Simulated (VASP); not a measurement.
# Ta4In (R-3m) in VASP: further runs

Runs on Ta4In. Level: PBE. Tasks: single point.

All numbers are computed with VASP 6.6.1; they aren't measurements. Logs are shortened: lines on timing, memory, paths and dates and some standing lists are left out, and cuts for length are marked.

## 1. The cell of the first run

Symmetry: R-3m, No. 166, trigonal system. The conventional cell has a = 4.755 Å, b = 4.755 Å, c = 14.496 Å, α = 90.00°, β = 90.00°, γ = 120.00°. Ta (site symmetry 3m) has 10 Ta at 2.86 to 3.33 Å and 4 In at 2.96 to 3.32 Å within 3.8 Å. Ta (site symmetry 3m) has 11 Ta at 2.70 to 3.48 Å and 3 In at 2.95 Å within 3.6 Å. Within 3.9 Å of In (site symmetry -3m) lie 14 Ta at 2.95 to 3.32 Å.

## 2. Single point, PBE

Input file INCAR:

```
PREC = Accurate
ENCUT = 500
EDIFF = 1E-6
ISMEAR = 0
SIGMA = 0.2
LREAL = False
LASPH = True
NELM = 120
ALGO = Normal
ISIF = 2
LWAVE = False
LCHARG = True
GGA = PE
LELF = True
LVHAR = True
NBANDS = 36
GGA_COMPAT = False
```

Input file KPOINTS:

```
Automatic mesh
0
Gamma
  4 4 4
```

Input file POSCAR:

```
Ta4In
1.0
    2.3776604883      1.3727429213      4.8320793037
   -2.3776604883      1.3727429213      4.8320793037
    0.0000000000     -2.7454858477      4.8320793023
Ta In
4 1
Direct
    0.7958617321      0.7958617321      0.7958617321
    0.4068987139      0.4068987139      0.4068987139
    0.2041382679      0.2041382679      0.2041382679
    0.5931012861      0.5931012861      0.5931012861
    0.0000000000      0.0000000000      0.0000000000
```

Potentials or basis: VASP PAW PBE potentials, release 64 (Ta_pv, In_d).

On the command line:

```
cat potpaw_PBE.64/Ta_pv/POTCAR potpaw_PBE.64/In_d/POTCAR > POTCAR
mpirun -np 1 vasp_std > vasp.out
```

OUTCAR:

```text
PREC = Accurate
   ENCUT = 500
   EDIFF = 1E-6
   ISMEAR = 0
   LREAL = False
   LASPH = True
   NELM = 120
   ISIF = 2
   GGA = PE

 ion  position               nearest neighbor table
   1  0.796  0.796  0.796-   2 2.86   2 2.86   2 2.86   4 2.94   3 2.95   3 2.95   3 2.95   5 2.96
                             5 3.32   5 3.32   5 3.32   4 3.33   4 3.33   4 3.33
   2  0.407  0.407  0.407-   4 2.70   1 2.86   1 2.86   1 2.86   3 2.94   5 2.95   5 2.95   5 2.95
                             3 3.33   3 3.33   3 3.33   4 3.48   4 3.48   4 3.48
   3  0.204  0.204  0.204-   4 2.86   4 2.86   4 2.86   2 2.94   1 2.95   1 2.95   1 2.95   5 2.96
                             5 3.32   5 3.32   5 3.32   2 3.33   2 3.33   2 3.33
   4  0.593  0.593  0.593-   2 2.70   3 2.86   3 2.86   3 2.86   1 2.94   5 2.95   5 2.95   5 2.95
                             1 3.33   1 3.33   1 3.33   2 3.48   2 3.48   2 3.48
   5  0.000  0.000  0.000-   4 2.95   4 2.95   2 2.95   2 2.95   4 2.95   2 2.95   3 2.96   1 2.96
                             1 3.32   3 3.32   1 3.32   3 3.32   1 3.32   3 3.32

  LATTYP: Found a trigonal (rhomboedric) cell.
 ALAT       =     5.5575788724
 COS(alpha) =     0.6339348313

  Lattice vectors:

 A1 = (   2.3776604883,   1.3727429213,   4.8320793037)
 A2 = (  -2.3776604883,   1.3727429213,   4.8320793037)
 A3 = (   0.0000000000,  -2.7454858477,   4.8320793023)

Analysis of symmetry for initial positions (statically):
=====================================================================
 Subroutine PRICEL returns:
 Original cell was already a primitive cell.

 Routine SETGRP: Setting up the symmetry group for a
 trigonal (rhombohedral) supercell.

 Subroutine GETGRP returns: Found 12 space group operations
 (whereof 12 operations were pure point group operations)
 out of a pool of 12 trial point group operations.

The static configuration has the point symmetry D_3d.

Analysis of symmetry for dynamics (positions and initial velocities):
=====================================================================
 Subroutine PRICEL returns:
 Original cell was already a primitive cell.

 Routine SETGRP: Setting up the symmetry group for a
 trigonal (rhombohedral) supercell.

 Subroutine GETGRP returns: Found 12 space group operations
 (whereof 12 operations were pure point group operations)
 out of a pool of 12 trial point group operations.

The dynamic configuration has the point symmetry D_3d.

 Subroutine INISYM returns: Found 12 space group operations
 (whereof 12 operations are pure point group operations),
 and found     1 'primitive' translations

----------------------------------------------------------------------------------------

                                     Primitive cell

  volume of cell :      94.6290

  direct lattice vectors                    reciprocal lattice vectors
     2.377660488  1.372742921  4.832079304     0.210290747  0.121411419  0.068983415
    -2.377660488  1.372742921  4.832079304    -0.210290747  0.121411419  0.068983415
     0.000000000 -2.745485848  4.832079302     0.000000000 -0.242822839  0.068983415

  length of vectors
     5.557578872  5.557578872  5.557578872     0.252431461  0.252431461  0.252431461

  position of ions in fractional coordinates (direct lattice)
     0.795861732  0.795861732  0.795861732
     0.406898714  0.406898714  0.406898714
     0.204138268  0.204138268  0.204138268
     0.593101286  0.593101286  0.593101286
     0.000000000  0.000000000  0.000000000

  ion indices of the primitive-cell ions
   primitive index   ion index
                 1           1
                 2           2
                 3           3
                 4           4
                 5           5

----------------------------------------------------------------------------------------

 KPOINTS: Automatic mesh

Automatic generation of k-mesh.
 Grid dimensions read from file:
 generate k-points for:    4    4    4

 Generating k-lattice:

  Cartesian coordinates                     Fractional coordinates (reciprocal lattice)
     0.052572687  0.030352855  0.017245854     0.250000000  0.000000000  0.000000000
    -0.052572687  0.030352855  0.017245854     0.000000000  0.250000000  0.000000000
     0.000000000 -0.060705710  0.017245854     0.000000000  0.000000000  0.250000000

  Length of vectors
     0.063107865  0.063107865  0.063107865

  Shift w.r.t. Gamma in fractional coordinates (k-lattice)
     0.000000000  0.000000000  0.000000000

 Subroutine IBZKPT returns following result:
 ===========================================

 Found     13 irreducible k-points:

 Following reciprocal coordinates:
            Coordinates               Weight
  0.000000  0.000000  0.000000      1.000000
  0.250000  0.000000  0.000000      6.000000
  0.500000  0.000000  0.000000      3.000000
  0.250000  0.250000  0.000000      6.000000
  0.500000  0.250000  0.000000     12.000000
 -0.250000  0.250000  0.000000      6.000000
  0.500000  0.500000  0.000000      3.000000
  0.250000  0.250000  0.250000      2.000000
  0.500000  0.250000  0.250000      6.000000
 -0.250000  0.250000  0.250000      6.000000
  0.500000  0.500000  0.250000      6.000000
 -0.250000  0.500000  0.250000      6.000000
  0.500000  0.500000  0.500000      1.000000
   k-points           NKPTS =     13   k-points in BZ     NKDIM =     13   number of bands    NBANDS=     36
   number of dos      NEDOS =    301   number of ions     NIONS =      5
   total plane-waves  NPLWV =  74088
   dimension x,y,z NGX =    42 NGY =   42 NGZ =   42
   dimension x,y,z NGXF=    84 NGYF=   84 NGZF=   84
   ions per type =               4   1
   NGX,Y,Z   is equivalent  to a cutoff of  12.56, 12.56, 12.56 a.u.
   NGXF,Y,Z  is equivalent  to a cutoff of  25.13, 25.13, 25.13 a.u.
 SYSTEM =  unknown system
   PREC   = accura    normal or accurate (medium, high low for compatibility)
   ISTART =      0    job   : 0-new  1-cont  2-samecut
   ICHARG =      2    charge: 1-file 2-atom 10-const
   ISPIN  =      1    spin polarized calculation?
   LNONCOLLINEAR =      F non collinear calculations
   LSORBIT =      F    spin-orbit coupling
   LASPH  =      T    aspherical Exc in radial PAW
   ENCUT  =  500.0 eV  36.75 Ry    6.06 a.u.  10.13 10.13 10.13*2*pi/ulx,y,z
   NELM   =    120;   NELMIN=  2; NELMDL= -5     # of ELM steps
   EDIFF  = 0.1E-05   stopping-criterion for ELM
   LREAL  =      F    real-space projection
   EDIFFG = 0.1E-04   stopping-criterion for IOM
   NSW    =      0    number of steps for IOM
   IBRION =     -1    ionic relax: 0-MD 1-quasi-New 2-CG
   NFREE  =      0    steps in history (QN), initial steepest desc. (CG)
   ISIF   =      2    stress and relaxation
   ISYM   =      2    0-nonsym 1-usesym 2-fastsym
   POTIM  = 0.5000    time-step for ionic-motion
   TEBEG  =    0.0;   TEEND  =   0.0 temperature during run
   PSTRESS=    0.0 pullay stress
   NELECT =      57.0000    total number of electrons
   NUPDOWN=      -1.0000    fix difference up-down
   EMIN   =  10.00;   EMAX   =-10.00  energy-range for DOS
   EFERMI =   0.00;   METHOD = LEGACY
   ISMEAR =     0;   SIGMA  =   0.20  broadening in eV -4-tet -1-fermi 0-gaus
   EFERMI_NEDOS =   21; number of points for ismear=-14 and -15
   IALGO  =     38    algorithm
   IMIX   =      4    mixing-type and parameters
     AMIX     =   0.40;   BMIX     =  1.00
     AMIX_MAG =   1.60;   BMIX_MAG =  1.00
  volume/ion in A,a.u.               =      18.93       127.72
  Fermi-wavevector in a.u.,A,eV,Ry     =   1.382584  2.612706 26.008077  1.911540
  Thomas-Fermi vector in A             =   2.507262
   LORBIT       =      0    0 simple, 1 ext, 2 COOP (PROOUT), +10 PAW based schemes
   GGA     = PE    functional components
   LHFCALC =     F    Hartree Fock is set to
   AEXX    =    0.0000 exact exchange contribution
   IVDW    =     0    specifies the selected vdW correction
   LEPSILON=     F    determine dielectric tensor
   LRPA    =     F    only Hartree local field effects (RPA)
 non-spin polarized calculation
 Gauss-broadening in eV      SIGMA  =   0.20
  energy-cutoff  :      500.00
  volume of cell :       94.63
 maximum number of plane-waves:      2424
 NGX is ok and might be reduce to    42

 number of electron      56.9999997 magnetization

 Free energy of the ion-electron system (eV)
  ---------------------------------------------------
  ext. energy  EPLUGINS =         0.00000000
  ---------------------------------------------------
  free energy    TOTEN  =       -49.10207514 eV

  energy without entropy =      -49.00823074  energy(sigma->0) =      -49.05515294

 E-fermi :   6.4270     XC(G=0): -12.2692

 val. band max:        6.3397444547   @ k =   0.5000   0.0000   0.0000
 cond. band min:       6.4320342770   @ k =   0.5000   0.5000   0.2500
 fundamental gap:      0.0922898224
 Fermi energy:         6.4270093718

 k-point     1 :       0.0000    0.0000    0.0000
  band No.  band energies     occupation
      1     -27.8964      2.00000
      2     -27.7536      2.00000
      3     -27.7536      2.00000
      4     -27.6859      2.00000
      5     -27.6859      2.00000
      6     -27.5852      2.00000
[... 28 lines left out ...]
     35      10.4070      0.00000
     36      10.5003      0.00000

 k-point     2 :       0.2500    0.0000    0.0000
  band No.  band energies     occupation
      1     -27.9376      2.00000
      2     -27.8288      2.00000
      3     -27.7441      2.00000
      4     -27.6544      2.00000
      5     -27.6473      2.00000
      6     -27.5632      2.00000
[... 28 lines left out ...]
     35       9.9469      0.00000
     36      10.3636      0.00000

 k-point     3 :       0.5000    0.0000    0.0000
  band No.  band energies     occupation
      1     -27.9681      2.00000
      2     -27.8747      2.00000
      3     -27.6649      2.00000
      4     -27.6524      2.00000
      5     -27.6454      2.00000
      6     -27.5723      2.00000
[... 28 lines left out ...]
     35       9.8798      0.00000
     36       9.9572      0.00000
[... 313 lines left out ...]
 k-point    12 :      -0.2500    0.5000    0.2500
  band No.  band energies     occupation
      1     -27.8843      2.00000
      2     -27.8752      2.00000
      3     -27.7507      2.00000
      4     -27.6985      2.00000
      5     -27.6826      2.00000
      6     -27.4157      2.00000
[... 28 lines left out ...]
     35       9.5323      0.00000
     36      10.2713      0.00000

 k-point    13 :       0.5000    0.5000    0.5000
  band No.  band energies     occupation
      1     -27.7691      2.00000
      2     -27.7486      2.00000
      3     -27.7486      2.00000
      4     -27.7037      2.00000
      5     -27.7037      2.00000
      6     -27.5704      2.00000
[... 28 lines left out ...]
     35       9.9991      0.00000
     36      10.5540      0.00000

------------------------ aborting loop because EDIFF is reached ----------------------------------------

  FORCE on cell =-STRESS in cart. coord.  units (eV):
  Direction    XX          YY          ZZ          XY          YZ          ZX
  --------------------------------------------------------------------------------------
  -------------------------------------------------------------------------------------
  Total        0.1884208      0.1884208      0.0594444      0.0000000      0.0000000      0.0000000
  in kB        3.1901788      3.1901788      1.0064614      0.0000000      0.0000000      0.0000000
  external PRESSURE =       2.4622730 kB  Pullay stress =       0.0000000 kB

 VOLUME and BASIS-vectors are now :
 -----------------------------------------------------------------------------
  energy-cutoff  :      500.00
  volume of cell :       94.63
      direct lattice vectors                 reciprocal lattice vectors
     2.377660488  1.372742921  4.832079304     0.210290747  0.121411419  0.068983415
    -2.377660488  1.372742921  4.832079304    -0.210290747  0.121411419  0.068983415
     0.000000000 -2.745485848  4.832079302     0.000000000 -0.242822839  0.068983415

 POSITION                                       TOTAL-FORCE (eV/Angst)
 -----------------------------------------------------------------------------------
      0.00000     -0.00000     11.53700         0.000000     -0.000000      0.042745
      0.00000     -0.00000      5.89850         0.000000      0.000000     -0.044063
      0.00000     -0.00000      2.95924         0.000000      0.000000     -0.042745
      0.00000     -0.00000      8.59774         0.000000     -0.000000      0.044063
      0.00000      0.00000      0.00000         0.000000      0.000000     -0.000000
 -----------------------------------------------------------------------------------
    total drift:                               -0.000000     -0.000000      0.000000

  FREE ENERGIE OF THE ION-ELECTRON SYSTEM (eV)
  ---------------------------------------------------
  free  energy   TOTEN  =       -49.1020751419 eV

  energy  without entropy=      -49.0082307442  energy(sigma->0) =      -49.05515294
```

Wall time 49 s (1 thread of Intel Xeon 8481C, shared host); peak memory 0.26 GiB.

Results:

| Quantity | Value |
| --- | --- |
| Free energy | -49.1021 eV |
| Pressure | 0.2 GPa |
| Largest force | 0.044 eV/Å |
| Band gap on the k mesh | zero (an odd number of electrons rules out a gap without spin polarisation) |

Forces in eV/Å, atoms in the order of the input:
```
Ta   0.000  0.000  0.043
Ta   0.000  0.000 -0.044
Ta   0.000  0.000 -0.043
Ta   0.000  0.000  0.044
In   0.000  0.000  0.000
```

Caveat: the k points lie up to 0.40 Å⁻¹ apart, too coarse for converged energies and pressures of a metal; spin-orbit coupling is left out, which moves the levels of the heavy elements.

## 3. Single point, PBE

Input file INCAR:

```
PREC = Accurate ; ENCUT = 500
EDIFF = 1E-6 ; ISMEAR = 0
SIGMA = 0.1 ; LREAL = False
LASPH = True ; NELM = 120
ALGO = Normal ; ISIF = 2
LWAVE = False ; LCHARG = False
GGA = PE ; NBANDS = 36
GGA_COMPAT = False
```

Input file KPOINTS:

```
Automatic mesh
0
Gamma
  6 6 6
```

POSCAR, as its differences from that of step 2:

```diff
@@ -2,5 +2,5 @@
 1.0
-    2.3776604883      1.3727429213      4.8320793037
-   -2.3776604883      1.3727429213      4.8320793037
-    0.0000000000     -2.7454858477      4.8320793023
+    2.3776604883      1.3727429230      4.8320793032
+   -2.3776604883      1.3727429230      4.8320793032
+    0.0000000000     -2.7454858460      4.8320793032
 Ta In
```

Potentials or basis: VASP PAW PBE potentials, release 64 (Ta_pv, In_d).

On the command line:

```
cat potpaw_PBE.64/Ta_pv/POTCAR potpaw_PBE.64/In_d/POTCAR > POTCAR
mpirun -np 1 vasp_std > vasp.out
```

Wall time 2.6 min (1 thread of Intel Xeon 8481C, shared host); peak memory 0.29 GiB.

It converged, with:

* Free energy: -49.0379 eV
* Pressure: 0.3 GPa
* Largest force: 0.197 eV/Å
* Band gap on the k mesh: zero (an odd number of electrons rules out a gap without spin polarisation)

Forces in eV/Å, atoms in the order of the input:
```
Ta   0.000  0.000 -0.004
Ta   0.000  0.000 -0.197
Ta   0.000  0.000  0.004
Ta   0.000  0.000  0.197
In   0.000  0.000  0.000
```

Stress tensor (GPa, compression positive):
```
0.20 0.00 0.00
0.00 0.20 0.00
0.00 0.00 0.50
```

Levels at points of the mesh, in eV from the Fermi level:
```
           k point  band 26  band 27  band 28  band 29  band 30  band 31  band 32  band 33
(0.00, 0.00, 0.00)    -0.88    -0.64    -0.64    -0.49    -0.25     1.96     1.96     3.28
(0.50, 0.00, 0.00)    -0.82    -0.71    -0.54    -0.21    -0.08     1.69     1.84     2.13
(0.50, 0.50, 0.00)    -1.10    -0.18    -0.08     0.14     0.14     0.77     2.09     2.97
(0.50, 0.50, 0.50)    -0.54    -0.54    -0.51    -0.51     1.99     1.99     2.73     3.24
```

Caveat: spin-orbit coupling is left out, which moves the levels of the heavy elements.

The gap in the log of VASP goes by the Fermi energy; the results here count the filled bands.